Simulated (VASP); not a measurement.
# Ba2AsP3 (P1) in VASP: relaxation of cell and atoms with PBEsol

Aim: the relaxation of cell and atoms of Ba2AsP3 with PBEsol.

Everything below comes from runs of VASP 6.6.1. Logs are shortened: lines on timing, memory, paths and dates and some standing lists are left out, and cuts for length are marked.

**1. The cell of the first run**

The typed cell holds 6 atoms: a = 4.493 Å, b = 4.451 Å, c = 7.531 Å, α = 90.75°, β = 90.42°, γ = 89.27°.

**2. Relaxation of cell and atoms, PBEsol**

INCAR reads:

```
SYSTEM = Ba2AsP3
  PREC = Accurate
  ENCUT = 500
  EDIFF = 1E-7
  ISMEAR = -1
  SIGMA = 0.05
  LREAL = .False.
  LASPH = .True.
  NELM = 120
  ALGO = Normal
  ISIF = 3
  LWAVE = .False.
  LCHARG = .False.
  GGA = PS
  IBRION = 2
  NSW = 100
  EDIFFG = -0.01
  GGA_COMPAT = .False.
  NELMIN = 4
```

KPOINTS reads:

```
Automatic mesh
0
Gamma
  4 4 2
  0 0 0
```

POSCAR reads:

```
Ba2AsP3
1.0
    4.4925942984      0.0287972934     -0.0137028227
    0.0279057924      4.4512760050     -0.0290546562
   -0.0322805640     -0.0491202233      7.5308870499
Ba As P
2 1 3
Direct
    0.0169568800      0.0177472842     -0.0197066779
    0.4970308619     -0.0010472387      0.5218655531
    0.9743668887      0.5104893564      0.6032667302
    0.4961409880      0.4970704805      0.2115771296
    0.5152359463      0.4989088316      0.9021662909
   -0.0027333547      0.4892913144      0.3062325073
```

Potentials or basis: VASP PAW PBE potentials, release 64 (Ba_sv, As, P).

On the command line:

```bash
$ cat potpaw_PBE.64/Ba_sv/POTCAR potpaw_PBE.64/As/POTCAR potpaw_PBE.64/P/POTCAR > POTCAR
$ mpirun -np 1 vasp_std > vasp.out
```

OUTCAR:

```text
SYSTEM = Ba2AsP3
   PREC = Accurate
   ENCUT = 500
   EDIFF = 1E-7
   ISMEAR = -1
   LREAL = .False.
   LASPH = .True.
   NELM = 120
   ISIF = 3
   GGA = PS
   IBRION = 2
   NSW = 100
   EDIFFG = -0.01
   NELMIN = 4

 ion  position               nearest neighbor table
   1  0.017  0.018  0.980-   5 3.15   5 3.18   6 3.21   5 3.25   5 3.29   6 3.42   4 3.49   4 3.59
                             4 3.60   3 3.61   3 3.61   4 3.77   2 4.08   2 4.15   2 4.60   2 4.72
   2  0.497  0.999  0.522-   3 3.10   3 3.20   4 3.21   4 3.24   3 3.29   3 3.31   6 3.52   6 3.56
                             6 3.57   6 3.58   5 3.61   5 3.65   1 4.08   1 4.15   1 4.60   1 4.72
   3  0.974  0.510  0.603-   6 2.24   2 3.10   2 3.20   2 3.29   2 3.31   1 3.61   1 3.61
   4  0.496  0.497  0.212-   5 2.33   6 2.36   6 2.36   2 3.21   2 3.24   1 3.49   1 3.59   1 3.60
                             1 3.77
   5  0.515  0.499  0.902-   4 2.33   1 3.15   1 3.18   1 3.25   1 3.29   2 3.61   2 3.65
   6  0.997  0.489  0.306-   3 2.24   4 2.36   4 2.36   1 3.21   1 3.42   2 3.52   2 3.56   2 3.57
                             2 3.58

  LATTYP: Found a triclinic cell.
 ALAT       =     4.4514582980
 B/A-ratio  =     1.9539829407
 C/A-ratio  =     1.0092664444
 COS(alpha) =     0.0001105438
 COS(beta)  =     0.0126981832
 COS(gamma) =     0.5004537620

  Lattice vectors:

 A1 = (   0.0279057924,   4.4512760050,  -0.0290546562)
 A2 = (  -0.0043747716,   4.4021557817,   7.5018323937)
 A3 = (   4.4925942984,   0.0287972934,  -0.0137028227)

Analysis of symmetry for initial positions (statically):
=====================================================================
 Subroutine PRICEL returns:
 Original cell was already a primitive cell.

 Routine SETGRP: Setting up the symmetry group for a
 triclinic supercell.

 Subroutine GETGRP returns: Found  1 space group operations
 (whereof  1 operations were pure point group operations)
 out of a pool of  2 trial point group operations.

The static configuration has the point symmetry C_1 .

Analysis of symmetry for dynamics (positions and initial velocities):
=====================================================================
 Subroutine PRICEL returns:
 Original cell was already a primitive cell.

 Routine SETGRP: Setting up the symmetry group for a
 triclinic supercell.

 Subroutine GETGRP returns: Found  1 space group operations
 (whereof  1 operations were pure point group operations)
 out of a pool of  2 trial point group operations.

The dynamic configuration has the point symmetry C_1 .

 Subroutine INISYM returns: Found  1 space group operations
 (whereof  1 operations are pure point group operations),
 and found     1 'primitive' translations

----------------------------------------------------------------------------------------

                                     Primitive cell

  volume of cell :     150.5866

  direct lattice vectors                    reciprocal lattice vectors
     4.492594298  0.028797293 -0.013702823     0.222600327 -0.001389350  0.000945097
     0.027905792  4.451276005 -0.029054656    -0.001435693  0.224673209  0.001459277
    -0.032280564 -0.049120223  7.530887050     0.000399493  0.000864276  0.132793832

  length of vectors
     4.492707489  4.451458298  7.531116424     0.222606669  0.224682535  0.132797245

  position of ions in fractional coordinates (direct lattice)
     0.016956880  0.017747284  0.980293322
     0.497030862  0.998952761  0.521865553
     0.974366889  0.510489356  0.603266730
     0.496140988  0.497070480  0.211577130
     0.515235946  0.498908832  0.902166291
     0.997266645  0.489291314  0.306232507

  ion indices of the primitive-cell ions
   primitive index   ion index
                 1           1
                 2           2
                 3           3
                 4           4
                 5           5
                 6           6

----------------------------------------------------------------------------------------

 KPOINTS: Automatic mesh

Automatic generation of k-mesh.
 Grid dimensions read from file:
 generate k-points for:    4    4    2

 Generating k-lattice:

  Cartesian coordinates                     Fractional coordinates (reciprocal lattice)
     0.055650082 -0.000347337  0.000236274     0.250000000 -0.000000000 -0.000000000
    -0.000358923  0.056168302  0.000364819     0.000000000  0.250000000 -0.000000000
     0.000199747  0.000432138  0.066396916     0.000000000  0.000000000  0.500000000

  Length of vectors
     0.055651667  0.056170634  0.066398623

  Shift w.r.t. Gamma in fractional coordinates (k-lattice)
     0.000000000  0.000000000  0.000000000

 Subroutine IBZKPT returns following result:
 ===========================================

 Found     20 irreducible k-points:

 Following reciprocal coordinates:
            Coordinates               Weight
  0.000000  0.000000  0.000000      1.000000
  0.250000  0.000000 -0.000000      2.000000
  0.500000  0.000000 -0.000000      1.000000
 -0.000000  0.250000 -0.000000      2.000000
  0.250000  0.250000 -0.000000      2.000000
  0.500000  0.250000 -0.000000      2.000000
[... 12 lines left out ...]
  0.250000  0.500000  0.500000      2.000000
  0.500000  0.500000  0.500000      1.000000
   k-points           NKPTS =     20   k-points in BZ     NKDIM =     20   number of bands    NBANDS=     24
   number of dos      NEDOS =    301   number of ions     NIONS =      6
   total plane-waves  NPLWV =  64512
   dimension x,y,z NGX =    36 NGY =   32 NGZ =   56
   dimension x,y,z NGXF=    72 NGYF=   64 NGZF=  112
   ions per type =               2   1   3
   NGX,Y,Z   is equivalent  to a cutoff of  13.32, 11.95, 12.36 a.u.
   NGXF,Y,Z  is equivalent  to a cutoff of  26.64, 23.90, 24.72 a.u.
 SYSTEM =  Ba2AsP3
   PREC   = accura    normal or accurate (medium, high low for compatibility)
   ISTART =      0    job   : 0-new  1-cont  2-samecut
   ICHARG =      2    charge: 1-file 2-atom 10-const
   ISPIN  =      1    spin polarized calculation?
   LNONCOLLINEAR =      F non collinear calculations
   LSORBIT =      F    spin-orbit coupling
   LASPH  =      T    aspherical Exc in radial PAW
   ENCUT  =  500.0 eV  36.75 Ry    6.06 a.u.   8.19  8.12 13.73*2*pi/ulx,y,z
   NELM   =    120;   NELMIN=  4; NELMDL= -5     # of ELM steps
   EDIFF  = 0.1E-06   stopping-criterion for ELM
   LREAL  =      F    real-space projection
   EDIFFG = -.1E-01   stopping-criterion for IOM
   NSW    =    100    number of steps for IOM
   IBRION =      2    ionic relax: 0-MD 1-quasi-New 2-CG
   NFREE  =      1    steps in history (QN), initial steepest desc. (CG)
   ISIF   =      3    stress and relaxation
   ISYM   =      2    0-nonsym 1-usesym 2-fastsym
   POTIM  = 0.5000    time-step for ionic-motion
   TEBEG  =    0.0;   TEEND  =   0.0 temperature during run
   PSTRESS=    0.0 pullay stress
   NELECT =      40.0000    total number of electrons
   NUPDOWN=      -1.0000    fix difference up-down
   EMIN   =  10.00;   EMAX   =-10.00  energy-range for DOS
   EFERMI =   0.00;   METHOD = LEGACY
   ISMEAR =    -1;   SIGMA  =   0.05  broadening in eV -4-tet -1-fermi 0-gaus
   EFERMI_NEDOS =   21; number of points for ismear=-14 and -15
   IALGO  =     38    algorithm
   IMIX   =      4    mixing-type and parameters
     AMIX     =   0.40;   BMIX     =  1.00
     AMIX_MAG =   1.60;   BMIX_MAG =  1.00
  volume/ion in A,a.u.               =      25.10       169.37
  Fermi-wavevector in a.u.,A,eV,Ry     =   1.052364  1.988680 15.068048  1.107470
  Thomas-Fermi vector in A             =   2.187444
   LORBIT       =      0    0 simple, 1 ext, 2 COOP (PROOUT), +10 PAW based schemes
   GGA     = PS    functional components
   LHFCALC =     F    Hartree Fock is set to
   AEXX    =    0.0000 exact exchange contribution
   IVDW    =     0    specifies the selected vdW correction
   LEPSILON=     F    determine dielectric tensor
   LRPA    =     F    only Hartree local field effects (RPA)
 conjugate gradient relaxation of ions
 non-spin polarized calculation
  energy-cutoff  :      500.00
  volume of cell :      150.59
 maximum number of plane-waves:      3854
 NGX is ok and might be reduce to    36
   NGX = 17   NGY = 17   NGZ = 27

--------------------------------------- Ionic step        1  -------------------------------------------

 number of electron      40.0000001 magnetization

 Free energy of the ion-electron system (eV)
  ---------------------------------------------------
  ext. energy  EPLUGINS =         0.00000000
  ---------------------------------------------------
  free energy    TOTEN  =       -31.05306145 eV

  energy without entropy =      -31.04058756  energy(sigma->0) =      -31.04682451

------------------------ aborting loop because EDIFF is reached ----------------------------------------

  FORCE on cell =-STRESS in cart. coord.  units (eV):
  Direction    XX          YY          ZZ          XY          YZ          ZX
  --------------------------------------------------------------------------------------
  -------------------------------------------------------------------------------------
  Total        3.5550098      1.9734486     -0.5307738     -0.6261572      0.2390514      1.1178758
  in kB       37.8237872     20.9966514     -5.6472063     -6.6620456      2.5434053     11.8937212
  external PRESSURE =      17.7244108 kB  Pullay stress =       0.0000000 kB
[... 101 lines left out ...]
  FREE ENERGIE OF THE ION-ELECTRON SYSTEM (eV)
  ---------------------------------------------------
  free  energy   TOTEN  =       -31.3054136285 eV

  energy  without entropy=      -31.2900472080  energy(sigma->0) =      -31.29773042

[... ionic steps 4 to 23 ...]

--------------------------------------- Ionic step       24  -------------------------------------------

 number of electron      40.0000003 magnetization

------------------------ aborting loop because EDIFF is reached ----------------------------------------

  FORCE on cell =-STRESS in cart. coord.  units (eV):
  Direction    XX          YY          ZZ          XY          YZ          ZX
  --------------------------------------------------------------------------------------
  -------------------------------------------------------------------------------------
  Total       -0.0088221     -0.0082684      0.0289583      0.0011815      0.0037025      0.0087071
  in kB       -0.0904445     -0.0847680      0.2968806      0.0121123      0.0379575      0.0892651
  external PRESSURE =       0.0405561 kB  Pullay stress =       0.0000000 kB
[... 65 lines left out ...]
  energy  without entropy=      -31.3654589936  energy(sigma->0) =      -31.37056501

--------------------------------------- Ionic step       26  -------------------------------------------

 number of electron      40.0000003 magnetization

 Free energy of the ion-electron system (eV)
  ---------------------------------------------------
  ext. energy  EPLUGINS =         0.00000000
  ---------------------------------------------------
  free energy    TOTEN  =       -31.37569639 eV

  energy without entropy =      -31.36548196  energy(sigma->0) =      -31.37058918

 E-fermi :   4.0789     XC(G=0):  -9.6096

 val. band max:        4.0513869885   @ k =   0.2500  -0.0000   0.5000
 cond. band min:       4.2337825871   @ k =  -0.0000   0.2500   0.5000
 fundamental gap:      0.1823955986
 Fermi energy:         4.0788624927

 k-point     1 :       0.0000    0.0000    0.0000
  band No.  band energies     occupation
      1     -23.2019      2.00000
      2     -23.1582      2.00000
      3      -9.3685      2.00000
      4      -8.5042      2.00000
      5      -8.4420      2.00000
      6      -8.4016      2.00000
[... 562 lines left out ...]
  FREE ENERGIE OF THE ION-ELECTRON SYSTEM (eV)
  ---------------------------------------------------
  free  energy   TOTEN  =       -31.3756963940 eV

  energy  without entropy=      -31.3654819641  energy(sigma->0) =      -31.37058918

 reached required accuracy - stopping structural energy minimisation
```

It took 28 min on 1 thread of Intel Xeon 8259CL, shared host; peak memory 0.29 GiB.

Results:

```
Free energy                           : -31.3757 eV
Relaxed volume                        : 26.05 Å³/atom
Relaxed cell                          : a = 4.654 Å, b = 4.448 Å, c = 7.551 Å, α = 90.01°, β = 89.97°, γ = 90.00°
Space group after relaxing (to 0.1 Å) : Pmm2 (No. 25)
Energy gained by relaxing             : 53.8 meV/atom
Ionic steps                           : 26
Pressure after relaxing               : 0.0 GPa
Largest force after relaxing          : 0.008 eV/Å
Band gap on the k mesh                : zero (bands 20 and 21 overlap by 0.84 eV)
```

Forces on the atoms (eV/Å):
```
Ba   0.002  0.000  0.002
Ba   0.004  0.003  0.000
As   0.003 -0.002 -0.007
P   -0.005  0.000 -0.003
P    0.002 -0.004  0.005
P   -0.006  0.001  0.003
```

The path:
| step | energy change (eV) | largest force (eV/Å) | pressure (GPa) | volume (Å³) |
| --- | --- | --- | --- | --- |
| 1 | 0.0000 | 1.3274 | 1.77 | 150.59 |
| 2 | -0.2415 | 0.6234 | -0.57 | 156.66 |
| 3 | -0.2524 | 0.3664 | -0.99 | 158.29 |
| 4 | -0.2789 | 0.3901 | 0.40 | 155.35 |
| 5 | -0.2792 | 0.3298 | 0.28 | 155.60 |
| 6 | -0.3046 | 0.2089 | 0.36 | 154.96 |
| 7 | -0.3074 | 0.1640 | 0.42 | 154.64 |
| 8 | -0.3147 | 0.0985 | -0.05 | 156.19 |
| 9 | -0.3153 | 0.1099 | -0.23 | 156.81 |
| 10 | -0.3170 | 0.1223 | 0.09 | 156.32 |
| 11 | -0.3171 | 0.0950 | 0.03 | 156.41 |
| 12 | -0.3191 | 0.0822 | 0.05 | 156.25 |
| 13 | -0.3197 | 0.0735 | 0.07 | 156.10 |
| 14 | -0.3205 | 0.0504 | -0.04 | 156.40 |
| 15 | -0.3206 | 0.0619 | -0.08 | 156.51 |
| 16 | -0.3211 | 0.0582 | 0.05 | 156.31 |
| 17 | -0.3211 | 0.0519 | 0.04 | 156.34 |
| 18 | -0.3217 | 0.0351 | 0.02 | 156.34 |
| 19 | -0.3221 | 0.0472 | -0.01 | 156.34 |
| 20 | -0.3224 | 0.0249 | -0.02 | 156.28 |
| 21 | -0.3224 | 0.0287 | -0.02 | 156.28 |
| 22 | -0.3225 | 0.0302 | 0.06 | 156.14 |
| 23 | -0.3225 | 0.0220 | 0.04 | 156.17 |
| 24 | -0.3226 | 0.0116 | 0.00 | 156.28 |
| 25 | -0.3226 | 0.0115 | -0.01 | 156.33 |
| 26 | -0.3226 | 0.0078 | -0.01 | 156.30 |

Final structure:
```
Ba As P
1.0
     4.65372    0.00042    0.00390
    -0.00046    4.44825    0.00021
    -0.00276   -0.00155    7.55059
Ba As P
2 1 3
Cartesian
  4.6484 0.0084 7.5007
  2.3199 0.0079 3.8570
  4.6455 2.2329 4.5922
  2.3277 2.2331 1.4808
  2.3219 2.2331 6.8943
  0.0001 2.2325 2.3079
```

Caveat: the k points lie up to 0.42 Å⁻¹ apart in the final cell, too coarse for converged energies and pressures of a metal; the PAW data sets were made with another functional, which shifts forces and pressure a little; spin-orbit coupling is left out, which moves the levels of the heavy elements.
